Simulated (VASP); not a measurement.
Crystal: NaH6.

```
Na H
1.0
     3.45609    0.00000    0.00000
     0.12503    4.81826    0.00000
     0.02598    0.09610    4.98573
Na H
1 6
Direct
  0.50000 0.48457 0.45037
  0.56524 0.93828 0.11577
  0.45566 0.07449 0.08959
  0.99614 0.06820 0.49159
  0.99019 0.90282 0.48320
  0.99496 0.51936 0.01338
  0.99782 0.51228 0.85610
```

| Property | Result |
| --- | --- |
| Program | VASP 6.6.1 |
| Task | relaxation of cell and atoms |
| Functional | PBE |
| Potentials or basis | VASP PAW PBE potentials, release 64 (Na_pv, H) |
| Cutoff | 500 eV |
| k mesh | 6 × 4 × 4 |
| Occupations | gaussian, width 0.1 eV |
| Spin | no spin polarisation |

At the start: pressure 1.0 GPa; volume 11.86 Å³/atom.

Task: How do energy, volume and symmetry change on relaxing?

Result: Over 29 steps the energy falls by 13.9 meV/atom and the volume is 14.68 Å³/atom (+23.7 %); space group P1 (No. 1, to 0.1 Å) before and after.

The path:
| step | energy change (eV) | largest force (eV/Å) | pressure (GPa) | volume (Å³) |
| --- | --- | --- | --- | --- |
| 1 | 0.0000 | 0.0804 | 0.97 | 83.02 |
| 2 | -0.0060 | 0.1669 | 0.58 | 83.88 |
| 3 | -0.0075 | 0.3360 | 0.25 | 84.64 |
| 4 | -0.0096 | 0.3420 | 0.24 | 84.89 |
| 5 | -0.0157 | 0.3603 | 0.22 | 85.63 |
| 6 | -0.0266 | 0.3976 | 0.18 | 87.13 |
| 7 | -0.0437 | 0.4737 | 0.12 | 90.17 |
| 8 | -0.0581 | 0.7219 | 0.06 | 96.39 |
| 9 | -0.0643 | 0.6012 | 0.02 | 97.25 |
| 10 | -0.0778 | 0.3837 | -0.09 | 99.86 |
| 11 | -0.0809 | 0.4183 | -0.23 | 105.17 |
| 12 | -0.0836 | 0.2143 | -0.18 | 102.97 |
| 13 | -0.0850 | 0.1204 | -0.17 | 103.22 |
| 14 | -0.0858 | 0.0744 | -0.16 | 103.61 |
| 15 | -0.0862 | 0.0552 | -0.16 | 103.61 |
| 16 | -0.0869 | 0.0933 | -0.15 | 103.62 |
| 17 | -0.0871 | 0.2760 | -0.14 | 103.63 |
| 18 | -0.0873 | 0.2020 | -0.15 | 103.63 |
| 19 | -0.0875 | 0.1955 | -0.15 | 103.62 |
| 20 | -0.0881 | 0.1756 | -0.16 | 103.60 |
| 21 | -0.0892 | 0.1391 | -0.17 | 103.56 |
| 22 | -0.0910 | 0.1902 | -0.20 | 103.48 |
| 23 | -0.0926 | 0.2932 | -0.25 | 103.31 |
| 24 | -0.0935 | 0.2555 | -0.24 | 103.25 |
| 25 | -0.0957 | 0.1385 | -0.17 | 103.06 |
| 26 | -0.0968 | 0.1286 | -0.03 | 102.67 |
| 27 | -0.0970 | 0.1065 | -0.06 | 102.78 |
| 28 | -0.0972 | 0.0415 | -0.05 | 102.75 |
| 29 | -0.0973 | 0.0325 | -0.04 | 102.73 |

Final structure:
```
Na H
1.0
     3.29381    0.03731   -0.00492
     0.16780    5.39075    0.05946
     0.01812    0.16997    5.78933
Na H
1 6
Direct
  0.49484 0.48139 0.44615
  0.54632 0.93916 0.11030
  0.46664 0.07270 0.09633
  0.99872 0.06084 0.49459
  0.99853 0.91616 0.49009
  0.99776 0.51660 0.99784
  0.99720 0.51315 0.86472
```

Caveat: the volume moved by over 15 % at a fixed basis, so the end points are rough; an odd number of electrons without spin polarisation forces a metal; a magnetic or distorted state may lie lower.

Cost: the PBE cell relaxation behind this (7 atoms in its input) needed 15 min on one MPI rank of Intel Xeon 8481C. The command was `mpirun -np 1 vasp_std > vasp.out`. The host was shared, so the time is rough.
